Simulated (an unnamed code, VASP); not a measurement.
## CoO: VASP beside the unnamed code

INCAR

```
PREC = Accurate
ENCUT = 700
EDIFF = 1E-6
ISMEAR = -1
SIGMA = 0.05
LREAL = F
LASPH = T
NELM = 200
ALGO = Normal
ISIF = 2
LWAVE = F
LCHARG = T
ISPIN = 2
MAGMOM = 2 0
LORBIT = 11
LMAXMIX = 4
GGA = PE
LELF = T
LVHAR = T
NBANDS = 22
GGA_COMPAT = F
```

The input KPOINTS:

```
Automatic mesh
0
Gamma
  11 11 11
```

POSCAR

```
CoO
1.0
    1.4747370529      0.8514398345      2.3901185036
   -1.4747370529      0.8514398345      2.3901185036
    0.0000000000     -1.7028796690      2.3901185036
Co O
1 1
Direct
    0.0000000000      0.0000000000      0.0000000000
    0.5000000000      0.5000000000      0.5000000000
```

input.yaml

```yaml
crystal:
  lattice:
    - [1.4747370529, 0.8514398345, 2.3901185036]
    - [-1.4747370529, 0.8514398345, 2.3901185036]
    - [0.0, -1.702879669, 2.3901185036]
  atoms:
    - { symbol: Co, position: [0.0, 0.0, 0.0], spin: 2.0 }
    - { symbol: O, position: [0.5, 0.5, 0.5] }
hamiltonian:
  xc: pbe
  pseudopotentials: { kind: paw }
magnetization:
  spin_polarized: true
kpoints:
  mp_grid: { grid: [11, 11, 11] }
scf:
  occupations: { method: fermi_dirac, width: 0.05 }
output:
  forces: true
  stress: true
  eigenvalues: true
```

Alike in both runs: task single point; functional PBE; k mesh 11 × 11 × 11; occupations fermi-dirac, width 0.05 eV; collinear spin.

|  | VASP | unnamed code |
| --- | --- | --- |
| version | VASP 6.6.1 | unnamed code |
| potentials or method | VASP PAW PBE potentials, release 64 (Co_sv, O) | unnamed-code PAW |
| plane-wave cutoff (eV) | 700 | 420 |
| valence electrons in the cell | 23 | 23 |

The unnamed code gave:

```
gap on the k mesh at the Fermi level (eV)                     : none
pressure (GPa)                                                : 11.4
traceless stress, the component that is largest in VASP (GPa) : -0.48
net moment per atom (μB)                                      : 1.36
size of the moment on the site where the two differ most (μB) : 2.33
```

Problem. What did VASP give for the same quantities?

Solution. gap on the k mesh at the Fermi level (eV): none; pressure (GPa): 10.2; traceless stress, the component that is largest in VASP (GPa): -0.51; net moment per atom (μB): 1.35; size of the moment on the site where the two differ most (μB): 2.37.

Site moments also hang on the region over which each program counts them. A gap of «none» marks a metal or a gap that the smearing closes.

How long it took:

|  | VASP | unnamed code |
| --- | --- | --- |
| wall time | not given | 5.3 s |
| run on | 1 core | 2 threads |
| processor | Intel Xeon Platinum 8259CL (Skylake/Cascade Lake) | AMD EPYC 7R43 (Zen 3) |
| launch command | `mpirun -np 1 vasp_std > vasp.out` | `dft run input.yaml --threads 2 --pin off --max-ram 5632MiB --backend cpu --events-out ev --progress --plain --runs-dir out` |

Each run was timed once on a shared host, so it is rough. A run may also have computed things that aren't shown. The unnamed code was a development build.
